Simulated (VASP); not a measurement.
# SrCl2 (Fm-3m) in VASP: notebook

The runs below take SrCl2 through relaxation of cell and atoms, single point, with PBE+D3(BJ).

All numbers are computed with VASP 6.6.1; they aren't measurements. Logs are shortened: lines on timing, memory, paths and dates and some standing lists are left out, and cuts for length are marked.

### 1 The cell of the first run

The structure is cubic, space group Fm-3m (No. 225). Conventional cell: a = 6.999 Å, b = 6.999 Å, c = 6.999 Å, α = 90.00°, β = 90.00°, γ = 90.00°. Sr (site symmetry m-3m) has 8 Cl at 3.03 Å within 4.0 Å. Cl (site symmetry -43m) has 4 Sr at 3.03 Å and 6 Cl at 3.50 Å within 4.0 Å.

### 2 Relaxation of cell and atoms, PBE+D3(BJ)

Input file INCAR:

```
PREC = Accurate ; ENCUT = 500
EDIFF = 1E-7 ; ISMEAR = 0
SIGMA = 0.02 ; LREAL = F
LASPH = T ; NELM = 120
ALGO = Normal ; ISIF = 3
LWAVE = F ; LCHARG = F
GGA = PE ; IVDW = 12
IBRION = 2 ; NSW = 100
EDIFFG = -0.002 ; GGA_COMPAT = F
NELMIN = 4
```

Input file KPOINTS:

```
Automatic mesh
0
Gamma
  6 6 6
```

Input file POSCAR:

```
SrCl2
1.0
    0.0000000000      3.4997473200      3.4997473200
    3.4997473200      0.0000000000      3.4997473200
    3.4997473200      3.4997473200      0.0000000000
Sr Cl
1 2
Direct
    0.0000000000      0.0000000000      0.0000000000
    0.7500000000      0.7500000000      0.7500000000
    0.2500000000      0.2500000000      0.2500000000
```

Potentials or basis: VASP PAW PBE potentials, release 64 (Sr_sv, Cl).

Command:

```sh
cat potpaw_PBE.64/Sr_sv/POTCAR potpaw_PBE.64/Cl/POTCAR > POTCAR
mpirun -np 1 vasp_std > vasp.out
```

OUTCAR:

```text
PREC = Accurate
   ENCUT = 500
   EDIFF = 1E-7
   ISMEAR = 0
   LREAL = F
   LASPH = T
   NELM = 120
   ISIF = 3
   GGA = PE
   IVDW = 12
   IBRION = 2
   NSW = 100
   EDIFFG = -0.002
   NELMIN = 4
 IVDW          = 12

 ion  position               nearest neighbor table
   1  0.000  0.000  0.000-   2 3.03   2 3.03   2 3.03   3 3.03   3 3.03   3 3.03   3 3.03   2 3.03

   2  0.750  0.750  0.750-   1 3.03   1 3.03   1 3.03   1 3.03
   3  0.250  0.250  0.250-   1 3.03   1 3.03   1 3.03   1 3.03

  LATTYP: Found a face centered cubic cell.
 ALAT       =     6.9994946400

  Lattice vectors:

 A1 = (   0.0000000000,   3.4997473200,   3.4997473200)
 A2 = (   3.4997473200,   0.0000000000,   3.4997473200)
 A3 = (   3.4997473200,   3.4997473200,   0.0000000000)

Analysis of symmetry for initial positions (statically):
=====================================================================
 Subroutine PRICEL returns:
 Original cell was already a primitive cell.

 Routine SETGRP: Setting up the symmetry group for a
 face centered cubic supercell.

 Subroutine GETGRP returns: Found 48 space group operations
 (whereof 48 operations were pure point group operations)
 out of a pool of 48 trial point group operations.

The static configuration has the point symmetry O_h .

Analysis of symmetry for dynamics (positions and initial velocities):
=====================================================================
 Subroutine PRICEL returns:
 Original cell was already a primitive cell.

 Routine SETGRP: Setting up the symmetry group for a
 face centered cubic supercell.

 Subroutine GETGRP returns: Found 48 space group operations
 (whereof 48 operations were pure point group operations)
 out of a pool of 48 trial point group operations.

The dynamic configuration has the point symmetry O_h .

 Subroutine INISYM returns: Found 48 space group operations
 (whereof 48 operations are pure point group operations),
 and found     1 'primitive' translations

----------------------------------------------------------------------------------------

                                     Primitive cell

  volume of cell :      85.7314

  direct lattice vectors                    reciprocal lattice vectors
     0.000000000  3.499747320  3.499747320    -0.142867457  0.142867457  0.142867457
     3.499747320  0.000000000  3.499747320     0.142867457 -0.142867457  0.142867457
     3.499747320  3.499747320  0.000000000     0.142867457  0.142867457 -0.142867457

  length of vectors
     4.949390125  4.949390125  4.949390125     0.247453694  0.247453694  0.247453694

  position of ions in fractional coordinates (direct lattice)
     0.000000000  0.000000000  0.000000000
     0.750000000  0.750000000  0.750000000
     0.250000000  0.250000000  0.250000000

  ion indices of the primitive-cell ions
   primitive index   ion index
                 1           1
                 2           2
                 3           3

----------------------------------------------------------------------------------------

 KPOINTS: Automatic mesh

Automatic generation of k-mesh.
 Grid dimensions read from file:
 generate k-points for:    6    6    6

 Generating k-lattice:

  Cartesian coordinates                     Fractional coordinates (reciprocal lattice)
    -0.023811243  0.023811243  0.023811243     0.166666667  0.000000000  0.000000000
     0.023811243 -0.023811243  0.023811243     0.000000000  0.166666667  0.000000000
     0.023811243  0.023811243 -0.023811243     0.000000000  0.000000000  0.166666667

  Length of vectors
     0.041242282  0.041242282  0.041242282

  Shift w.r.t. Gamma in fractional coordinates (k-lattice)
     0.000000000  0.000000000  0.000000000

 Subroutine IBZKPT returns following result:
 ===========================================

 Found     16 irreducible k-points:

 Following reciprocal coordinates:
            Coordinates               Weight
  0.000000  0.000000  0.000000      1.000000
  0.166667  0.000000  0.000000      8.000000
  0.333333  0.000000  0.000000      8.000000
  0.500000  0.000000  0.000000      4.000000
  0.166667  0.166667  0.000000      6.000000
  0.333333  0.166667  0.000000     24.000000
[... 8 lines left out ...]
 -0.333333  0.333333  0.166667     24.000000
 -0.333333  0.500000  0.166667     12.000000
   k-points           NKPTS =     16   k-points in BZ     NKDIM =     16   number of bands    NBANDS=     16
   number of dos      NEDOS =    301   number of ions     NIONS =      3
   total plane-waves  NPLWV =  46656
   dimension x,y,z NGX =    36 NGY =   36 NGZ =   36
   dimension x,y,z NGXF=    72 NGYF=   72 NGZF=   72
   ions per type =               1   2
   NGX,Y,Z   is equivalent  to a cutoff of  12.09, 12.09, 12.09 a.u.
   NGXF,Y,Z  is equivalent  to a cutoff of  24.18, 24.18, 24.18 a.u.
 SYSTEM =  unknown system
   PREC   = accura    normal or accurate (medium, high low for compatibility)
   ISTART =      0    job   : 0-new  1-cont  2-samecut
   ICHARG =      2    charge: 1-file 2-atom 10-const
   ISPIN  =      1    spin polarized calculation?
   LNONCOLLINEAR =      F non collinear calculations
   LSORBIT =      F    spin-orbit coupling
   LASPH  =      T    aspherical Exc in radial PAW
   ENCUT  =  500.0 eV  36.75 Ry    6.06 a.u.   9.02  9.02  9.02*2*pi/ulx,y,z
   NELM   =    120;   NELMIN=  4; NELMDL= -5     # of ELM steps
   EDIFF  = 0.1E-06   stopping-criterion for ELM
   LREAL  =      F    real-space projection
   EDIFFG = -.2E-02   stopping-criterion for IOM
   NSW    =    100    number of steps for IOM
   IBRION =      2    ionic relax: 0-MD 1-quasi-New 2-CG
   NFREE  =      1    steps in history (QN), initial steepest desc. (CG)
   ISIF   =      3    stress and relaxation
   ISYM   =      2    0-nonsym 1-usesym 2-fastsym
   POTIM  = 0.5000    time-step for ionic-motion
   TEBEG  =    0.0;   TEEND  =   0.0 temperature during run
   PSTRESS=    0.0 pullay stress
   NELECT =      24.0000    total number of electrons
   NUPDOWN=      -1.0000    fix difference up-down
   EMIN   =  10.00;   EMAX   =-10.00  energy-range for DOS
   EFERMI =   0.00;   METHOD = LEGACY
   ISMEAR =     0;   SIGMA  =   0.02  broadening in eV -4-tet -1-fermi 0-gaus
   EFERMI_NEDOS =   21; number of points for ismear=-14 and -15
   IALGO  =     38    algorithm
   IMIX   =      4    mixing-type and parameters
     AMIX     =   0.40;   BMIX     =  1.00
     AMIX_MAG =   1.60;   BMIX_MAG =  1.00
  volume/ion in A,a.u.               =      28.58       192.85
  Fermi-wavevector in a.u.,A,eV,Ry     =   1.070940  2.023784 15.604698  1.146913
  Thomas-Fermi vector in A             =   2.206666
   LORBIT       =      0    0 simple, 1 ext, 2 COOP (PROOUT), +10 PAW based schemes
   GGA     = PE    functional components
   LHFCALC =     F    Hartree Fock is set to
   AEXX    =    0.0000 exact exchange contribution
   IVDW    =    12    specifies the selected vdW correction
   LEPSILON=     F    determine dielectric tensor
   LRPA    =     F    only Hartree local field effects (RPA)
 conjugate gradient relaxation of ions
 non-spin polarized calculation
 Gauss-broadening in eV      SIGMA  =   0.02
  energy-cutoff  :      500.00
  volume of cell :       85.73
 maximum number of plane-waves:      2200
   NGX = 17   NGY = 17   NGZ = 17

--------------------------------------- Ionic step        1  -------------------------------------------

 number of electron      24.0000002 magnetization

 Free energy of the ion-electron system (eV)
  ---------------------------------------------------
  ext. energy  EPLUGINS =         0.00000000
  ---------------------------------------------------
  free energy    TOTEN  =       -12.78690500 eV

  energy without entropy =      -12.78690500  energy(sigma->0) =      -12.78690500

------------------------ aborting loop because EDIFF is reached ----------------------------------------

 Edisp (eV)   -0.65764

 E8    (eV) :    -0.2848

  FORCE on cell =-STRESS in cart. coord.  units (eV):
  Direction    XX          YY          ZZ          XY          YZ          ZX
  --------------------------------------------------------------------------------------
  -------------------------------------------------------------------------------------
  Total      -0.31138    -0.31138    -0.31138     0.00000     0.00000     0.00000
  in kB      -5.81925    -5.81925    -5.81925     0.00000     0.00000     0.00000
  external pressure =       -5.82 kB  Pullay stress =        0.00 kB

 VOLUME and BASIS-vectors are now :
 -----------------------------------------------------------------------------
  energy-cutoff  :      500.00
  volume of cell :       85.73
      direct lattice vectors                 reciprocal lattice vectors
     0.000000000  3.499747320  3.499747320    -0.142867457  0.142867457  0.142867457
     3.499747320  0.000000000  3.499747320     0.142867457 -0.142867457  0.142867457
     3.499747320  3.499747320  0.000000000     0.142867457  0.142867457 -0.142867457
[... 42 lines left out ...]
 POSITION                                       TOTAL-FORCE (eV/Angst)
 -----------------------------------------------------------------------------------
      6.96445      6.96445      6.96445        -0.000000     -0.000000      0.000000
      5.22333      5.22333      5.22333        -0.000000     -0.000000     -0.000000
      1.74111      1.74111      1.74111         0.000000      0.000000      0.000000
 -----------------------------------------------------------------------------------
    total drift:                                0.000000      0.000000      0.000000

  FREE ENERGIE OF THE ION-ELECTRON SYSTEM (eV)
  ---------------------------------------------------
  free  energy   TOTEN  =       -13.4470523071 eV

  energy  without entropy=      -13.4470523071  energy(sigma->0) =      -13.44705231

--------------------------------------- Ionic step        3  -------------------------------------------

 number of electron      24.0000003 magnetization

 Free energy of the ion-electron system (eV)
  ---------------------------------------------------
  ext. energy  EPLUGINS =         0.00000000
  ---------------------------------------------------
  free energy    TOTEN  =       -12.77837347 eV

  energy without entropy =      -12.77837347  energy(sigma->0) =      -12.77837347

 E-fermi :   0.3097     XC(G=0):  -8.3103

 val. band max:        0.1943451641   @ k =   0.5000   0.5000   0.0000
 cond. band min:       5.5570924765   @ k =   0.0000   0.0000   0.0000
 fundamental gap:      5.3627473124
 Fermi energy:         0.3097102754

 k-point     1 :       0.0000    0.0000    0.0000
  band No.  band energies     occupation
      1     -32.6716      2.00000
      2     -14.6660      2.00000
      3     -14.6660      2.00000
      4     -14.6660      2.00000
      5     -13.1309      2.00000
      6     -12.2679      2.00000
[... 8 lines left out ...]
     15       6.2891      0.00000
     16       9.2405      0.00000
[... 309 lines left out ...]
 POSITION                                       TOTAL-FORCE (eV/Angst)
 -----------------------------------------------------------------------------------
      0.00000      0.00000      0.00000         0.000000     -0.000000      0.000000
      5.22148      5.22148      5.22148        -0.000000     -0.000000     -0.000000
      1.74049      1.74049      1.74049         0.000000      0.000000      0.000000
 -----------------------------------------------------------------------------------
    total drift:                                0.000000      0.000000      0.000000

  FREE ENERGIE OF THE ION-ELECTRON SYSTEM (eV)
  ---------------------------------------------------
  free  energy   TOTEN  =       -13.4470635206 eV

  energy  without entropy=      -13.4470635206  energy(sigma->0) =      -13.44706352

 reached required accuracy - stopping structural energy minimisation
```

Wall time 63 s (1 thread of Intel Xeon (Emerald Rapids), shared host); peak memory 0.23 GiB.

Results:

```
Free energy                           : -13.4471 eV
Relaxed volume                        : 28.12 Å³/atom
Relaxed cell                          : a = 4.923 Å, b = 4.923 Å, c = 4.923 Å, α = 60.00°, β = 60.00°, γ = 60.00°
Space group after relaxing (to 0.1 Å) : Fm-3m (No. 225)
Energy gained by relaxing             : 0.8 meV/atom
Ionic steps                           : 3
Pressure after relaxing               : 0.0 GPa
Band gap on the k mesh                : 5.36 eV (least direct gap 5.50 eV)
Dispersion energy per atom            : -0.223 eV
```

Step by step:
| step | energy change (eV) | largest force (eV/Å) | pressure (GPa) | volume (Å³) |
| --- | --- | --- | --- | --- |
| 1 | 0.0000 | 0.0000 | -0.58 | 85.73 |
| 2 | -0.0025 | 0.0000 | -0.04 | 84.45 |
| 3 | -0.0025 | 0.0000 | 0.00 | 84.36 |

Final structure:
```
Sr Cl
1.0
     0.00000    3.48099    3.48099
     3.48099    0.00000    3.48099
     3.48099    3.48099    0.00000
Sr Cl
1 2
Direct
  0.00000 0.00000 0.00000
  0.75000 0.75000 0.75000
  0.25000 0.25000 0.25000
```

### 3 Single point, PBE+D3(BJ)

This run uses another cell than the first one, of 28.06 Å³/atom.

Input file INCAR:

```
SYSTEM = SrCl2
  PREC = Accurate
  ENCUT = 500
  EDIFF = 1E-6
  ISMEAR = 0
  SIGMA = 0.02
  LREAL = .FALSE.
  LASPH = .TRUE.
  NELM = 120
  ALGO = Normal
  ISIF = 2
  LWAVE = .FALSE.
  LCHARG = .FALSE.
  GGA = PE
  IVDW = 12
  NBANDS = 19
  GGA_COMPAT = .FALSE.
```

Input file KPOINTS:

```
Automatic mesh
0
G
  6 6 6
  0 0 0
```

Input file POSCAR:

```
SrCl2
1.0
    0.0000000000      3.4785538527      3.4785538527
    3.4785538527      0.0000000000      3.4785538527
    3.4785538527      3.4785538527      0.0000000000
Sr Cl
1 2
Direct
    0.0000000000      0.0000000000      0.0000000000
    0.7500000000      0.7500000000      0.7500000000
    0.2500000000      0.2500000000      0.2500000000
```

Potentials or basis: VASP PAW PBE potentials, release 64 (Sr_sv, Cl).

Command:

```sh
cat potpaw_PBE.64/Sr_sv/POTCAR potpaw_PBE.64/Cl/POTCAR > POTCAR
mpirun -np 1 vasp_std > vasp.out
```

OUTCAR:

```text
SYSTEM = SrCl2
   PREC = Accurate
   ENCUT = 500
   EDIFF = 1E-6
   ISMEAR = 0
   LREAL = .FALSE.
   LASPH = .TRUE.
   NELM = 120
   ISIF = 2
   GGA = PE
   IVDW = 12
 IVDW          = 12

 ion  position               nearest neighbor table
   1  0.000  0.000  0.000-   2 3.01   3 3.01   2 3.01   2 3.01   2 3.01   3 3.01   3 3.01   3 3.01

   2  0.750  0.750  0.750-   1 3.01   1 3.01   1 3.01   1 3.01
   3  0.250  0.250  0.250-   1 3.01   1 3.01   1 3.01   1 3.01

  LATTYP: Found a face centered cubic cell.
 ALAT       =     6.9571077054

  Lattice vectors:

[... 533 lines left out ...]

 E8    (eV) :    -0.2900

  FORCE on cell =-STRESS in cart. coord.  units (eV):
  Direction    XX          YY          ZZ          XY          YZ          ZX
  --------------------------------------------------------------------------------------
  -------------------------------------------------------------------------------------
  Total       0.03425     0.03425     0.03425     0.00000     0.00000     0.00000
  in kB       0.65180     0.65180     0.65180     0.00000     0.00000     0.00000
  external pressure =        0.65 kB  Pullay stress =        0.00 kB

 VOLUME and BASIS-vectors are now :
 -----------------------------------------------------------------------------
  energy-cutoff  :      500.00
  volume of cell :       84.18
      direct lattice vectors                 reciprocal lattice vectors
     0.000000000  3.478553853  3.478553853    -0.143737893  0.143737893  0.143737893
     3.478553853  0.000000000  3.478553853     0.143737893 -0.143737893  0.143737893
     3.478553853  3.478553853  0.000000000     0.143737893  0.143737893 -0.143737893

 POSITION                                       TOTAL-FORCE (eV/Angst)
 -----------------------------------------------------------------------------------
      0.00000      0.00000      0.00000         0.000000     -0.000000     -0.000000
      5.21783      5.21783      5.21783         0.000000      0.000000     -0.000000
      1.73928      1.73928      1.73928        -0.000000     -0.000000      0.000000
 -----------------------------------------------------------------------------------
    total drift:                                0.000000      0.000000      0.000000

  FREE ENERGIE OF THE ION-ELECTRON SYSTEM (eV)
  ---------------------------------------------------
  free  energy   TOTEN  =       -13.4463989876 eV

  energy  without entropy=      -13.4463989876  energy(sigma->0) =      -13.44639899
```

It took 12 s on 1 thread of Intel Xeon 8481C, shared host; peak memory 0.22 GiB.

What came out:

| Quantity | Value |
| --- | --- |
| Free energy | -13.4464 eV |
| Pressure | 0.1 GPa |
| Band gap on the k mesh | 5.37 eV (least direct gap 5.50 eV) |
| Dispersion energy per atom | -0.223 eV |

Levels at points of the mesh, in eV from the valence-band top:
| k point | band 9 | band 10 | band 11 | band 12 | band 13 | band 14 | band 15 | band 16 |
| --- | --- | --- | --- | --- | --- | --- | --- | --- |
| (0.00, 0.00, 0.00) | -2.16 | -0.34 | -0.34 | -0.34 | 5.37 | 6.09 | 6.09 | 9.05 |
| (0.50, 0.00, 0.00) | -1.51 | -1.33 | -1.06 | -1.06 | 6.72 | 6.72 | 7.54 | 7.88 |
| (0.50, 0.50, 0.00) | -1.90 | -0.41 | -0.41 | 0.00 | 5.50 | 7.06 | 7.62 | 8.03 |
